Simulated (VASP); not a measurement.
Write the native input for VASP 6.6.1 that does the following.

```
Task                   : single point
Functional             : PBEsol
Potentials or basis    : VASP PAW PBE potentials, release 64 (Zn, O)
Cutoff                 : 600 eV
k mesh                 : 14 × 14 × 14
Occupations            : gaussian, width 0.05 eV
Spin                   : no spin polarisation
Dipole correction      : no
Further INCAR settings : ALGO = Normal; EDIFF = 1e-06; NBANDS = 16
```

The structure of ZnO lies in POSCAR:

```
ZnO
1.0
    0.0000000000      2.1694420000      2.1694420000
    2.1694420000      0.0000000000      2.1694420000
    2.1694420000      2.1694420000      0.0000000000
Zn O
1 1
Direct
    0.0000000000      0.0000000000      0.0000000000
    0.5345711017      0.5345711017      0.4654288983
```

This cell differs from its parent crystal: one atom moved.

The input as run:

INCAR

```
SYSTEM = ZnO
  PREC = Accurate
  ENCUT = 600
  EDIFF = 1E-6
  ISMEAR = 0
  SIGMA = 0.05
  LREAL = .False.
  LASPH = .True.
  NELM = 120
  ALGO = Normal
  ISIF = 2
  LWAVE = .False.
  LCHARG = .False.
  GGA = PS
  NBANDS = 16
  GGA_COMPAT = .False.
```

KPOINTS

```
Automatic mesh
0
Gamma
  14 14 14
  0 0 0
```

Potentials or basis: VASP PAW PBE potentials, release 64 (Zn, O).

Launch:

```console
$ cat potpaw_PBE.64/Zn/POTCAR potpaw_PBE.64/O/POTCAR > POTCAR
$ mpirun -np 1 vasp_std > vasp.out
```

It gave:

```yaml
Pressure: -6.1 GPa
Largest_force: 0.367 eV/Å
Band_gap_on_the_k_mesh: 0.66 eV, indirect (least direct gap 1.73 eV)
```

Caveat: the cell differs from its parent crystal (one atom moved); the PAW data sets were made with another functional, which shifts forces and pressure a little.

Wall time 80 s on 1 thread of Intel(R) Xeon(R) Platinum 8488C (Sapphire Rapids), with other jobs on the host, peak memory 0.23 GiB.
